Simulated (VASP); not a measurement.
# AgB2 (P6/mmm) in VASP: single point with PBEsol

Aim: the single point of AgB2 with PBEsol.

Program: VASP 6.6.1. These are calculated values, not measurements. Logs are shortened: lines on timing, memory, paths and dates and some standing lists are left out, and cuts for length are marked.

## 1. The cell of the first run

The structure is hexagonal, space group P6/mmm (No. 191). The conventional cell has a = 3.000 Å, b = 3.000 Å, c = 3.240 Å, α = 90.00°, β = 90.00°, γ = 120.00°. Within 3.1 Å of Ag (site symmetry 6/mmm) lie 12 B at 2.37 Å and 6 Ag at 3.00 Å. B (site symmetry -6m2) has 3 B at 1.73 Å and 6 Ag at 2.37 Å within 2.4 Å.

## 2. Single point, PBEsol

File INCAR:

```
PREC     = Accurate       # precision mode
ENCUT    = 500            # plane-wave cutoff, eV
EDIFF    = 1E-6           # SCF threshold, eV
ISMEAR   = -1             # smearing method
SIGMA    = 0.0816         # smearing width, eV
LREAL    = False          # projectors in reciprocal space
LASPH    = True           # aspherical terms in the spheres
NELM     = 120            # most SCF steps
ALGO     = Normal         # electronic algorithm
ISIF     = 2              # what is computed and relaxed
LWAVE    = False          # write WAVECAR
LCHARG   = False          # write CHGCAR
GGA      = PS             # functional
NBANDS   = 16             # bands
GGA_COMPAT= False
```

File KPOINTS:

```
regular mesh
0
Gamma
  10 10 8
```

File POSCAR:

```
AgB2
1.0
    3.0000000000      0.0000000000      0.0000000000
   -1.5000000000      2.5980762114      0.0000000000
    0.0000000000      0.0000000000      3.2400000000
Ag B
1 2
Direct
    0.0000000000      0.0000000000      0.0000000000
    0.3333333330      0.6666666670      0.5000000000
    0.6666666670      0.3333333330      0.5000000000
```

Potentials or basis: VASP PAW PBE potentials, release 64 (Ag, B).

Launch:

```bash
$ cat potpaw_PBE.64/Ag/POTCAR potpaw_PBE.64/B/POTCAR > POTCAR
$ mpirun -np 1 vasp_std > vasp.out
```

OUTCAR:

```text
PREC = Accurate
   ENCUT = 500
   EDIFF = 1E-6
   ISMEAR = -1
   LREAL = False
   LASPH = True
   NELM = 120
   ISIF = 2
   GGA = PS

 ion  position               nearest neighbor table
   1  0.000  0.000  0.000-   2 2.37   3 2.37   2 2.37   3 2.37   3 2.37   3 2.37   2 2.37   2 2.37
                             3 2.37   3 2.37   2 2.37   2 2.37
   2  0.333  0.667  0.500-   3 1.73   3 1.73   3 1.73   1 2.37   1 2.37   1 2.37   1 2.37   1 2.37
                             1 2.37
   3  0.667  0.333  0.500-   2 1.73   2 1.73   2 1.73   1 2.37   1 2.37   1 2.37   1 2.37   1 2.37
                             1 2.37

  LATTYP: Found a hexagonal cell.
 ALAT       =     3.0000000000
 C/A-ratio  =     1.0800000000

  Lattice vectors:

 A1 = (   3.0000000000,   0.0000000000,   0.0000000000)
 A2 = (  -1.5000000000,   2.5980762114,   0.0000000000)
 A3 = (   0.0000000000,   0.0000000000,   3.2400000000)

Analysis of symmetry for initial positions (statically):
=====================================================================
 Subroutine PRICEL returns:
 Original cell was already a primitive cell.

 Routine SETGRP: Setting up the symmetry group for a
 hexagonal supercell.

 Subroutine GETGRP returns: Found 24 space group operations
 (whereof 24 operations were pure point group operations)
 out of a pool of 24 trial point group operations.

The static configuration has the point symmetry D_6h.

Analysis of symmetry for dynamics (positions and initial velocities):
=====================================================================
 Subroutine PRICEL returns:
 Original cell was already a primitive cell.

 Routine SETGRP: Setting up the symmetry group for a
 hexagonal supercell.

 Subroutine GETGRP returns: Found 24 space group operations
 (whereof 24 operations were pure point group operations)
 out of a pool of 24 trial point group operations.

The dynamic configuration has the point symmetry D_6h.

 Subroutine INISYM returns: Found 24 space group operations
 (whereof 24 operations are pure point group operations),
 and found     1 'primitive' translations

----------------------------------------------------------------------------------------

                                     Primitive cell

  volume of cell :      25.2533

  direct lattice vectors                    reciprocal lattice vectors
     3.000000000  0.000000000  0.000000000     0.333333333  0.192450090  0.000000000
    -1.500000000  2.598076211  0.000000000     0.000000000  0.384900179  0.000000000
     0.000000000  0.000000000  3.240000000     0.000000000  0.000000000  0.308641975

  length of vectors
     3.000000000  3.000000000  3.240000000     0.384900179  0.384900179  0.308641975

  position of ions in fractional coordinates (direct lattice)
     0.000000000  0.000000000  0.000000000
     0.333333333  0.666666667  0.500000000
     0.666666667  0.333333333  0.500000000

  ion indices of the primitive-cell ions
   primitive index   ion index
                 1           1
                 2           2
                 3           3

----------------------------------------------------------------------------------------

 KPOINTS: regular mesh

Automatic generation of k-mesh.
 Grid dimensions read from file:
 generate k-points for:   10   10    8

 Generating k-lattice:

  Cartesian coordinates                     Fractional coordinates (reciprocal lattice)
     0.033333333  0.019245009  0.000000000     0.100000000  0.000000000  0.000000000
     0.000000000  0.038490018  0.000000000     0.000000000  0.100000000  0.000000000
     0.000000000  0.000000000  0.038580247     0.000000000  0.000000000  0.125000000

  Length of vectors
     0.038490018  0.038490018  0.038580247

  Shift w.r.t. Gamma in fractional coordinates (k-lattice)
     0.000000000  0.000000000  0.000000000

 Subroutine IBZKPT returns following result:
 ===========================================

 Found     70 irreducible k-points:

 Following reciprocal coordinates:
            Coordinates               Weight
  0.000000  0.000000  0.000000      1.000000
  0.100000 -0.000000  0.000000      6.000000
  0.200000 -0.000000  0.000000      6.000000
  0.300000 -0.000000  0.000000      6.000000
  0.400000 -0.000000  0.000000      6.000000
  0.500000 -0.000000  0.000000      3.000000
[... 16 lines left out ...]
  0.300000  0.100000  0.125000     24.000000
  0.400000  0.100000  0.125000     24.000000
 [... further k-points ...]
   k-points           NKPTS =     70   k-points in BZ     NKDIM =     70   number of bands    NBANDS=     16
   number of dos      NEDOS =    301   number of ions     NIONS =      3
   total plane-waves  NPLWV =  13824
   dimension x,y,z NGX =    24 NGY =   24 NGZ =   24
   dimension x,y,z NGXF=    48 NGYF=   48 NGZF=   48
   ions per type =               1   2
   NGX,Y,Z   is equivalent  to a cutoff of  13.30, 13.30, 12.31 a.u.
   NGXF,Y,Z  is equivalent  to a cutoff of  26.60, 26.60, 24.63 a.u.
 SYSTEM =  unknown system
   PREC   = accura    normal or accurate (medium, high low for compatibility)
   ISTART =      0    job   : 0-new  1-cont  2-samecut
   ICHARG =      2    charge: 1-file 2-atom 10-const
   ISPIN  =      1    spin polarized calculation?
   LNONCOLLINEAR =      F non collinear calculations
   LSORBIT =      F    spin-orbit coupling
   LASPH  =      T    aspherical Exc in radial PAW
   ENCUT  =  500.0 eV  36.75 Ry    6.06 a.u.   5.47  5.47  5.91*2*pi/ulx,y,z
   NELM   =    120;   NELMIN=  2; NELMDL= -5     # of ELM steps
   EDIFF  = 0.1E-05   stopping-criterion for ELM
   LREAL  =      F    real-space projection
   EDIFFG = 0.1E-04   stopping-criterion for IOM
   NSW    =      0    number of steps for IOM
   IBRION =     -1    ionic relax: 0-MD 1-quasi-New 2-CG
   NFREE  =      0    steps in history (QN), initial steepest desc. (CG)
   ISIF   =      2    stress and relaxation
   ISYM   =      2    0-nonsym 1-usesym 2-fastsym
   POTIM  = 0.5000    time-step for ionic-motion
   TEBEG  =    0.0;   TEEND  =   0.0 temperature during run
   PSTRESS=    0.0 pullay stress
   NELECT =      17.0000    total number of electrons
   NUPDOWN=      -1.0000    fix difference up-down
   EMIN   =  10.00;   EMAX   =-10.00  energy-range for DOS
   EFERMI =   0.00;   METHOD = LEGACY
   ISMEAR =    -1;   SIGMA  =   0.08  broadening in eV -4-tet -1-fermi 0-gaus
   EFERMI_NEDOS =   21; number of points for ismear=-14 and -15
   IALGO  =     38    algorithm
   IMIX   =      4    mixing-type and parameters
     AMIX     =   0.40;   BMIX     =  1.00
     AMIX_MAG =   1.60;   BMIX_MAG =  1.00
  volume/ion in A,a.u.               =       8.42        56.81
  Fermi-wavevector in a.u.,A,eV,Ry     =   1.434779  2.711340 28.008838  2.058591
  Thomas-Fermi vector in A             =   2.554150
   LORBIT       =      0    0 simple, 1 ext, 2 COOP (PROOUT), +10 PAW based schemes
   GGA     = PS    functional components
   LHFCALC =     F    Hartree Fock is set to
   AEXX    =    0.0000 exact exchange contribution
   IVDW    =     0    specifies the selected vdW correction
   LEPSILON=     F    determine dielectric tensor
   LRPA    =     F    only Hartree local field effects (RPA)
 non-spin polarized calculation
  energy-cutoff  :      500.00
  volume of cell :       25.25
 maximum number of plane-waves:       666
 NGX is ok and might be reduce to    24

 number of electron      16.9999993 magnetization

 Free energy of the ion-electron system (eV)
  ---------------------------------------------------
  ext. energy  EPLUGINS =         0.00000000
  ---------------------------------------------------
  free energy    TOTEN  =       -14.82507063 eV

  energy without entropy =      -14.79734514  energy(sigma->0) =      -14.81120788

 E-fermi :  10.6721     XC(G=0): -13.4256

 val. band max:       10.6612623160   @ k =   0.2000  -0.0000   0.3750
 cond. band min:      10.6746558252   @ k =   0.2000   0.1000   0.5000
 fundamental gap:      0.0133935093
 Fermi energy:        10.6721336916

 k-point     1 :       0.0000    0.0000    0.0000
  band No.  band energies     occupation
      1      -3.7779      2.00000
      2       3.4499      2.00000
      3       3.9906      2.00000
      4       3.9906      2.00000
      5       5.5578      2.00000
      6       5.5578      2.00000
[... 8 lines left out ...]
     15      27.3526      0.00000
     16      29.6013      0.00000

 k-point     2 :       0.1000   -0.0000    0.0000
  band No.  band energies     occupation
      1      -3.5833      2.00000
      2       3.5359      2.00000
      3       3.8256      2.00000
      4       4.1210      2.00000
      5       5.0458      2.00000
      6       5.5281      2.00000
[... 8 lines left out ...]
     15      27.7704      0.00000
     16      29.7650      0.00000

 k-point     3 :       0.2000   -0.0000    0.0000
  band No.  band energies     occupation
      1      -3.0133      2.00000
      2       3.3740      2.00000
      3       3.7282      2.00000
      4       4.3124      2.00000
      5       4.4928      2.00000
      6       5.4514      2.00000
[... 8 lines left out ...]
     15      28.3382      0.00000
     16      30.1962      0.00000

 k-point     4 :       0.3000   -0.0000    0.0000
  band No.  band energies     occupation
      1      -2.1100      2.00000
      2       2.7133      2.00000
      3       3.7521      2.00000
      4       3.7802      2.00000
      5       5.0495      2.00000
      6       5.3583      2.00000
[... 8 lines left out ...]
     15      27.5803      0.00000
     16      28.1073      0.00000
[... 324 lines left out ...]
 k-point    22 :       0.2000    0.1000    0.1250
  band No.  band energies     occupation
      1      -2.2944      2.00000
      2       3.0231      2.00000
      3       3.7059      2.00000
      4       3.9029      2.00000
      5       4.8667      2.00000
      6       5.1702      2.00000
[... 8 lines left out ...]
     15      25.3098      0.00000
     16      28.3001      0.00000

 k-point    23 :       0.3000    0.1000    0.1250
  band No.  band energies     occupation
      1      -1.2931      2.00000
      2       2.2128      2.00000
      3       3.5542      2.00000
      4       3.8285      2.00000
      5       4.7413      2.00000
      6       5.5910      2.00000
[... 8 lines left out ...]
     15      23.9726      0.00000
     16      27.5781      0.00000

 k-point    24 :       0.4000    0.1000    0.1250
  band No.  band energies     occupation
      1      -0.1085      2.00000
      2       1.1542      2.00000
      3       3.4146      2.00000
      4       3.7392      2.00000
      5       4.5841      2.00000
      6       6.0498      2.00000
[... 8 lines left out ...]
     15      25.5471      0.00000
     16      27.1280      0.00000

 [... further k-points ...]

------------------------ aborting loop because EDIFF is reached ----------------------------------------

  FORCE on cell =-STRESS in cart. coord.  units (eV):
  Direction    XX          YY          ZZ          XY          YZ          ZX
  --------------------------------------------------------------------------------------
  -------------------------------------------------------------------------------------
  Total        5.7565568      5.7565568     10.6594541      0.0000000      0.0000000      0.0000000
  in kB      365.2205663    365.2205663    676.2813248      0.0000000      0.0000000      0.0000000
  external PRESSURE =     468.9074858 kB  Pullay stress =       0.0000000 kB

 VOLUME and BASIS-vectors are now :
 -----------------------------------------------------------------------------
  energy-cutoff  :      500.00
  volume of cell :       25.25
      direct lattice vectors                 reciprocal lattice vectors
     3.000000000  0.000000000  0.000000000     0.333333333  0.192450090  0.000000000
    -1.500000000  2.598076211  0.000000000     0.000000000  0.384900179  0.000000000
     0.000000000  0.000000000  3.240000000     0.000000000  0.000000000  0.308641975

 POSITION                                       TOTAL-FORCE (eV/Angst)
 -----------------------------------------------------------------------------------
      0.00000      0.00000      0.00000        -0.000000      0.000000      0.000000
     -0.00000      1.73205      1.62000         0.000000     -0.000000      0.000000
      1.50000      0.86603      1.62000        -0.000000      0.000000      0.000000
 -----------------------------------------------------------------------------------
    total drift:                                0.000000      0.000000     -0.000000

  FREE ENERGIE OF THE ION-ELECTRON SYSTEM (eV)
  ---------------------------------------------------
  free  energy   TOTEN  =       -14.8250706256 eV

  energy  without entropy=      -14.7973451381  energy(sigma->0) =      -14.81120788
```

Run time: 14 s. Hardware: 1 thread of Intel Xeon 8481C, shared host; peak memory 0.16 GiB.

Results:

```
Free energy            : -14.8251 eV
Pressure               : 46.9 GPa
Band gap on the k mesh : zero (an odd number of electrons rules out a gap without spin polarisation)
```

Stress tensor (GPa, compression positive):
```
36.52  0.00  0.00
 0.00 36.52  0.00
 0.00  0.00 67.63
```

Caveat: the stress differs along the axes, from 37 to 68 GPa; the PAW data sets were made with another functional, which shifts forces and pressure a little; an odd number of electrons without spin polarisation forces a metal; a magnetic or distorted state may lie lower.
